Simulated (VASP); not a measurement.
# Si16B (a cell with a defect) in VASP: single point with PBE

Aim: the single point of Si16B (a cell with a defect) with PBE.

All numbers are computed with VASP 6.6.1; they aren't measurements. Logs are shortened: lines on timing, memory, paths and dates and some standing lists are left out, and cuts for length are marked.

## Step 1: The cell of the first run

The cell holds a defect, 17 atoms: a = 7.679 Å, b = 7.679 Å, c = 7.679 Å, α = 60.00°, β = 60.00°, γ = 60.00°.

## Step 2: Single point, PBE, collinear spin

Contents of INCAR:

```
PREC = Accurate
ENCUT = 520
EDIFF = 1E-6
ISMEAR = -1
SIGMA = 0.05
LREAL = Auto
LASPH = True
NELM = 150
ALGO = Normal
ISIF = 2
LWAVE = False
LCHARG = False
ISPIN = 2
MAGMOM = 0 0 0 0 0 0 0 0 0 0 0 0 0 0 0 0 1
LORBIT = 11
GGA = PE
NBANDS = 52
```

Contents of KPOINTS:

```
Automatic mesh
0
Gamma
  2 2 2
```

Contents of POSCAR:

```
Si16B
1.0
    0.0000000000      5.4300000000      5.4300000000
    5.4300000000      0.0000000000      5.4300000000
    5.4300000000      5.4300000000      0.0000000000
Si B
16 1
Direct
   -0.0095114154     -0.0002849501      0.0097450174
    0.1256636996      0.1228389504      0.1279527056
   -0.0047552983      0.0087057456      0.5027425562
    0.1259580022      0.1276931591      0.6284829658
   -0.0090643521      0.4966634421     -0.0081856440
    0.1224134219      0.6157415654      0.1242547104
   -0.0092631856      0.5077109866      0.5081149673
    0.1270402750      0.6348249843      0.6191198158
    0.4979617635     -0.0000758121      0.0020388480
    0.6165967069      0.1262482952      0.1301931545
    0.4984519735      0.0033803387      0.5034940378
    0.6203384124      0.1312929770      0.6279337410
    0.4986292445      0.4993422256      0.0003476911
    0.6187231147      0.6271203319      0.1253231644
    0.4989171488      0.5054053598      0.4978806618
    0.6174399479      0.6301511755      0.6273591706
    0.9493795404      0.3309171250      0.8447602365
```

Potentials or basis: VASP PAW PBE potentials, release 64 (Si, B).

Run with:

```bash
> cat potpaw_PBE.64/Si/POTCAR potpaw_PBE.64/B/POTCAR > POTCAR
> mpirun -np 1 vasp_std > vasp.out
```

OUTCAR:

```text
PREC = Accurate
   ENCUT = 520
   EDIFF = 1E-6
   ISMEAR = -1
   LREAL = Auto
   LASPH = True
   NELM = 150
   ISIF = 2
   ISPIN = 2
   LORBIT = 11
   GGA = PE

 ion  position               nearest neighbor table
   1  0.990  1.000  0.010-  17 2.13  10 2.34   2 2.36   4 2.39   6 2.41
   2  0.126  0.123  0.128-   9 2.33   5 2.35   3 2.35   1 2.36  17 2.53
   3  0.995  0.009  0.503-   8 2.34  12 2.35   2 2.35   4 2.35
   4  0.126  0.128  0.628-  17 2.29  11 2.34   3 2.35   7 2.38   1 2.39
   5  0.991  0.497  0.992-  17 2.28  14 2.34   8 2.34   2 2.35   6 2.40
   6  0.122  0.616  0.124-  13 2.36   5 2.40   1 2.41   7 2.41
   7  0.991  0.508  0.508-  17 2.17  16 2.34   8 2.35   4 2.38   6 2.41
   8  0.127  0.635  0.619-  15 2.33   5 2.34   3 2.34   7 2.35
   9  0.498  1.000  0.002-   2 2.33  14 2.34  10 2.34  12 2.35
  10  0.617  0.126  0.130-   9 2.34  13 2.34  11 2.34   1 2.34
  11  0.498  0.003  0.503-   4 2.34  16 2.34  10 2.34  12 2.35
  12  0.620  0.131  0.628-  15 2.35   9 2.35  11 2.35   3 2.35
  13  0.499  0.499  0.000-  14 2.34  16 2.34  10 2.34   6 2.36
  14  0.619  0.627  0.125-   5 2.34  15 2.34   9 2.34  13 2.34
  15  0.499  0.505  0.498-   8 2.33  14 2.34  16 2.34  12 2.35
  16  0.617  0.630  0.627-  15 2.34  13 2.34  11 2.34   7 2.34
  17  0.949  0.331  0.845-   1 2.13   7 2.17   5 2.28   4 2.29   2 2.53

  LATTYP: Found a face centered cubic cell.
 ALAT       =    10.8600000000

  Lattice vectors:

 A1 = (   0.0000000000,   5.4300000000,   5.4300000000)
 A2 = (   5.4300000000,   0.0000000000,   5.4300000000)
 A3 = (   5.4300000000,   5.4300000000,   0.0000000000)

Analysis of symmetry for initial positions (statically):
=====================================================================
 Subroutine PRICEL returns:
 Original cell was already a primitive cell.

 Routine SETGRP: Setting up the symmetry group for a
 face centered cubic supercell.

 Subroutine GETGRP returns: Found  1 space group operations
 (whereof  1 operations were pure point group operations)
 out of a pool of 48 trial point group operations.

The static configuration has the point symmetry C_1 .

Analysis of symmetry for dynamics (positions and initial velocities):
=====================================================================
 Subroutine PRICEL returns:
 Original cell was already a primitive cell.

 Routine SETGRP: Setting up the symmetry group for a
 face centered cubic supercell.

 Subroutine GETGRP returns: Found  1 space group operations
 (whereof  1 operations were pure point group operations)
 out of a pool of 48 trial point group operations.

The dynamic configuration has the point symmetry C_1 .

Analysis of structural, dynamic, and magnetic symmetry:
=====================================================================
 Subroutine PRICEL returns:
 Original cell was already a primitive cell.

 Routine SETGRP: Setting up the symmetry group for a
 face centered cubic supercell.

 Subroutine GETGRP returns: Found  1 space group operations
 (whereof  1 operations were pure point group operations)
 out of a pool of 48 trial point group operations.

The overall configuration has the point symmetry C_1 .

 Subroutine INISYM returns: Found  1 space group operations
 (whereof  1 operations are pure point group operations),
 and found     1 'primitive' translations

----------------------------------------------------------------------------------------

                                     Primitive cell

  volume of cell :     320.2060

  direct lattice vectors                    reciprocal lattice vectors
     0.000000000  5.430000000  5.430000000    -0.092081031  0.092081031  0.092081031
     5.430000000  0.000000000  5.430000000     0.092081031 -0.092081031  0.092081031
     5.430000000  5.430000000  0.000000000     0.092081031  0.092081031 -0.092081031

  length of vectors
     7.679179644  7.679179644  7.679179644     0.159489025  0.159489025  0.159489025

  position of ions in fractional coordinates (direct lattice)
     0.990488585  0.999715050  0.009745017
     0.125663700  0.122838950  0.127952706
     0.995244702  0.008705746  0.502742556
     0.125958002  0.127693159  0.628482966
     0.990935648  0.496663442  0.991814356
     0.122413422  0.615741565  0.124254710
[... 9 lines left out ...]
     0.617439948  0.630151176  0.627359171
[... 63 lines left out ...]
   ions per type =              16   1
   NGX,Y,Z   is equivalent  to a cutoff of  12.99, 12.99, 12.99 a.u.
   NGXF,Y,Z  is equivalent  to a cutoff of  25.98, 25.98, 25.98 a.u.
 SYSTEM =  unknown system
   PREC   = accura    normal or accurate (medium, high low for compatibility)
   ISTART =      0    job   : 0-new  1-cont  2-samecut
   ICHARG =      2    charge: 1-file 2-atom 10-const
   ISPIN  =      2    spin polarized calculation?
   LNONCOLLINEAR =      F non collinear calculations
   LSORBIT =      F    spin-orbit coupling
   LASPH  =      T    aspherical Exc in radial PAW
   ENCUT  =  520.0 eV  38.22 Ry    6.18 a.u.  14.28 14.28 14.28*2*pi/ulx,y,z
   NELM   =    150;   NELMIN=  2; NELMDL= -5     # of ELM steps
   EDIFF  = 0.1E-05   stopping-criterion for ELM
   LREAL  =      T    real-space projection
   EDIFFG = 0.1E-04   stopping-criterion for IOM
   NSW    =      0    number of steps for IOM
   IBRION =     -1    ionic relax: 0-MD 1-quasi-New 2-CG
   NFREE  =      0    steps in history (QN), initial steepest desc. (CG)
   ISIF   =      2    stress and relaxation
   ISYM   =      2    0-nonsym 1-usesym 2-fastsym
   POTIM  = 0.5000    time-step for ionic-motion
   TEBEG  =    0.0;   TEEND  =   0.0 temperature during run
   PSTRESS=    0.0 pullay stress
   NELECT =      67.0000    total number of electrons
   NUPDOWN=      -1.0000    fix difference up-down
   EMIN   =  10.00;   EMAX   =-10.00  energy-range for DOS
   EFERMI =   0.00;   METHOD = LEGACY
   ISMEAR =    -1;   SIGMA  =   0.05  broadening in eV -4-tet -1-fermi 0-gaus
   EFERMI_NEDOS =   21; number of points for ismear=-14 and -15
   IALGO  =     38    algorithm
   IMIX   =      4    mixing-type and parameters
     AMIX     =   0.40;   BMIX     =  1.00
     AMIX_MAG =   1.60;   BMIX_MAG =  1.00
  volume/ion in A,a.u.               =      18.84       127.11
  Fermi-wavevector in a.u.,A,eV,Ry     =   0.971904  1.836632 12.852022  0.944597
  Thomas-Fermi vector in A             =   2.102159
   LORBIT       =     11    0 simple, 1 ext, 2 COOP (PROOUT), +10 PAW based schemes
   GGA     = PE    functional components
   LHFCALC =     F    Hartree Fock is set to
   AEXX    =    0.0000 exact exchange contribution
   IVDW    =     0    specifies the selected vdW correction
   LEPSILON=     F    determine dielectric tensor
   LRPA    =     F    only Hartree local field effects (RPA)
 spin polarized calculation
  energy-cutoff  :      520.00
  volume of cell :      320.21
 maximum number of plane-waves:      8646
 NGX is ok and might be reduce to    60

 number of electron      67.0000000 magnetization       0.0075900

 number of electron      67.0000000 magnetization      -0.0000065

 Free energy of the ion-electron system (eV)
  ---------------------------------------------------
  ext. energy  EPLUGINS =         0.00000000
  ---------------------------------------------------
  free energy    TOTEN  =       -88.69038599 eV

  energy without entropy =      -88.67217037  energy(sigma->0) =      -88.68127818

 E-fermi :   6.4240     XC(G=0):  -9.5694

 val. band max:        6.3401611442   @ k =   0.5000   0.5000   0.5000
 cond. band min:       6.5418797400   @ k =   0.5000   0.5000   0.0000
 fundamental gap:      0.2017185958
 Fermi energy:         6.4239951575

 spin component 1

 k-point     1 :       0.0000    0.0000    0.0000
  band No.  band energies     occupation
      1      -6.3337      1.00000
      2      -4.1728      1.00000
      3      -3.9002      1.00000
      4      -3.8322      1.00000
      5      -3.6100      1.00000
      6      -2.5133      1.00000
[... 373 lines left out ...]
     44       9.8223      0.00000
     45      10.2676      0.00000
 Fermi energy:         6.4239951575

 spin component 2

 k-point     1 :       0.0000    0.0000    0.0000
  band No.  band energies     occupation
      1      -6.3337      1.00000
      2      -4.1728      1.00000
      3      -3.9002      1.00000
      4      -3.8322      1.00000
      5      -3.6100      1.00000
      6      -2.5133      1.00000
[... 373 lines left out ...]
     44       9.8223      0.00000
     45      10.2676      0.00000
 [bands above 45 left out]

------------------------ aborting loop because EDIFF is reached ----------------------------------------

  FORCE on cell =-STRESS in cart. coord.  units (eV):
  Direction    XX          YY          ZZ          XY          YZ          ZX
  --------------------------------------------------------------------------------------
  -------------------------------------------------------------------------------------
  Total        6.3327995      6.0579708      6.1898119     -0.8526313      0.6753377     -0.6262012
  in kB       31.6866869     30.3115591     30.9712369     -4.2662113      3.3791082     -3.1332494
  external PRESSURE =      30.9898277 kB  Pullay stress =       0.0000000 kB

 VOLUME and BASIS-vectors are now :
 -----------------------------------------------------------------------------
  energy-cutoff  :      520.00
  volume of cell :      320.21
      direct lattice vectors                 reciprocal lattice vectors
     0.000000000  5.430000000  5.430000000    -0.092081031  0.092081031  0.092081031
     5.430000000  0.000000000  5.430000000     0.092081031 -0.092081031  0.092081031
     5.430000000  5.430000000  0.000000000     0.092081031  0.092081031 -0.092081031

 POSITION                                       TOTAL-FORCE (eV/Angst)
 -----------------------------------------------------------------------------------
      5.48137      5.43127     10.80681         0.001202      0.034270     -0.042250
      1.36180      1.37714      1.34937         0.013872     -0.011406      0.015271
      2.77716      8.13407      5.45145        -0.008855      0.007055      0.000796
      4.10604      4.09661      1.37733        -0.025386     -0.005858      0.011285
      8.08243     10.76633      8.07766         0.019987      0.016518      0.014639
      4.01818      1.33941      4.00818        -0.009939      0.008796      0.001610
[... 9 lines left out ...]
      6.82828      6.75926      6.77442         0.015018      0.017821     -0.007638
      6.38393      9.74218      6.95201        -0.025247     -0.008937      0.000947
 -----------------------------------------------------------------------------------
    total drift:                                0.003708     -0.001380      0.006117

  FREE ENERGIE OF THE ION-ELECTRON SYSTEM (eV)
  ---------------------------------------------------
  free  energy   TOTEN  =       -88.6903859902 eV

  energy  without entropy=      -88.6721703708  energy(sigma->0) =      -88.68127818

 total charge

# of ion       s       p       d       tot
------------------------------------------
    1        0.741   0.939   0.000   1.680
    2        0.756   0.924   0.000   1.680
    3        0.756   0.937   0.000   1.693
    4        0.753   0.920   0.000   1.673
    5        0.737   0.942   0.000   1.679
    6        0.781   0.894   0.000   1.676
[... 9 lines left out ...]
   16        0.748   0.946   0.000   1.694
   17        0.799   0.844   0.000   1.643
--------------------------------------------------
tot         12.768  15.902   0.000  28.670

 magnetization (x)

# of ion       s       p       d       tot
------------------------------------------
    1        0.000   0.000   0.000   0.000
    2       -0.000  -0.000   0.000  -0.000
    3       -0.000  -0.000   0.000  -0.000
    4        0.000   0.000   0.000   0.000
    5        0.000  -0.000   0.000  -0.000
    6       -0.000  -0.000   0.000  -0.000
[... 9 lines left out ...]
   16       -0.000  -0.000   0.000  -0.000
   17       -0.000  -0.000   0.000  -0.000
--------------------------------------------------
tot         -0.000  -0.000   0.000  -0.000
```

Wall time 8.2 min (1 thread of Intel Xeon Platinum 8488C (Sapphire Rapids), shared host); peak memory 0.7 GiB.

What came out:

```
Free energy                                           : -88.6904 eV
Pressure                                              : 3.1 GPa
Largest force                                         : 0.054 eV/Å
Net moment                                            : 0.00 μB per cell
Valence electrons inside the program's atomic spheres : Si 1.68, 1.69, 1.67, 1.70 (each value once); B 1.64
```

Forces in eV/Å, atoms in the order of the input:
```
Si   0.001  0.034 -0.042
Si   0.014 -0.011  0.015
Si  -0.009  0.007  0.001
Si  -0.025 -0.006  0.011
Si   0.020  0.017  0.015
Si  -0.010  0.009  0.002
Si   0.006 -0.028  0.021
Si   0.012  0.007 -0.008
Si   0.011 -0.005 -0.008
Si   0.018 -0.016  0.016
Si   0.005 -0.009 -0.011
Si  -0.021  0.011  0.006
Si  -0.015  0.000 -0.004
Si  -0.012 -0.007 -0.003
Si   0.016 -0.011 -0.004
Si   0.015  0.018 -0.008
B   -0.025 -0.009  0.001
```

Caveat: the k points lie up to 0.50 Å⁻¹ apart.
